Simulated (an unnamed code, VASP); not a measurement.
**Te2W: VASP beside the unnamed code**

File INCAR:

```
SYSTEM = Te2W
ALGO     = Normal         ! electronic algorithm
DIPOL    = 0.5 0.5 0.372
EDIFF    = 1E-6           ! SCF threshold, eV
ENCUT    = 400            ! plane-wave cutoff, eV
GGA      = PS             ! functional
GGA_COMPAT= .False.      
IDIPOL   = 3            
ISIF     = 2              ! what is computed and relaxed
ISMEAR   = 0              ! smearing method
LASPH    = .True.         ! aspherical terms in the spheres
LCHARG   = .False.        ! write CHGCAR
LDIPOL   = .True.       
LREAL    = .False.        ! projectors in reciprocal space
LWAVE    = .False.        ! write WAVECAR
NBANDS   = 20             ! bands
NELM     = 120            ! most SCF steps
NELMDL   = -8           
PREC     = Accurate       ! precision mode
SIGMA    = 0.04           ! smearing width, eV
```

The input KPOINTS:

```
k-points
0
Gamma
  12 12 1
  0 0 0
```

Contents of POSCAR:

```
Te2W
1.0
    3.4583112490      0.0000000000      0.0000000000
   -1.7291556245      2.9949853958      0.0000000000
    0.0000000000      0.0000000000     25.5800000000
Te W
2 1
Direct
    0.6666666667      0.3333333333      0.3003362623
    0.6666666667      0.3333333333      0.4433820034
    0.3333333333      0.6666666667      0.3717353456
```

Input for the unnamed code:

```yaml
crystal:
  lattice:
    - [3.458311249, 0.0, 0.0]
    - [-1.7291556245, 2.9949853958, 0.0]
    - [0.0, 0.0, 25.58]
  atoms:
    - { symbol: Te, position: [0.6666666667, 0.3333333333, 0.3003362623] }
    - { symbol: W, position: [0.3333333333, 0.6666666667, 0.3717353456] }
    - { symbol: Te, position: [0.6666666667, 0.3333333333, 0.4433820034] }
basis:
  ecutwfc: 420
kpoints:
  mp_grid: { grid: [12, 12, 1] }
hamiltonian:
  xc: pbesol
  pseudopotentials: { kind: paw, paw: { folder: soft_1 } }
scf:
  occupations: { method: gaussian, width: 0.04 }
  n_extra_bands: 7
  max_iter: 160
output:
  forces: true
  eigenvalues: true
  write_density: true
  write_potential: true
  elf: true
  volumetric_format: npy
efield:
  axis: 3
  dipole_correction: true
```

Alike in both runs: task single point; functional PBEsol; k mesh 12 × 12 × 1; occupations gaussian, width 0.04 eV; no spin polarisation.

|  | VASP | unnamed code |
| --- | --- | --- |
| version | VASP 6.6.1 | unnamed code |
| potentials or method | VASP PAW PBE potentials, release 64 (Te, W_sv), cutoff 400 eV | scalar-relativistic, plane waves, PAW |
| valence electrons in the cell | 26 | 46 |

|  | VASP | unnamed code | unnamed code less VASP |
| --- | --- | --- | --- |
| gap on the k mesh at the Fermi level (eV) | 1.30 | 1.30 | -0.004 |
| least direct gap on the mesh (eV) | 1.34 | 1.35 | +0.006 |
| rms of the force components (eV/Å) | 0.032 | 0.039 | +0.0075 |

VASP's potentials were made for PBE, not for PBEsol, and the unnamed code warns of the same on its side. VASP's potentials hold 26 valence electrons a cell and the unnamed code's 46, so a difference there can come from the potentials and not from the codes. The unnamed code's warnings: xc potential rough in thin density.

Neither program's run includes spin-orbit coupling.

How long it took:

- unnamed code: 9.7 s of wall time on 2 threads of an Arm Neoverse V2, started by `dft run input.yaml --threads 2 --pin off --max-ram 5120MiB --backend cpu --events-out ev --progress --plain --runs-dir out`.

Each run was timed once on a host shared with other jobs, which can slow it. A time includes anything else that the run computed. The unnamed code was a development build.
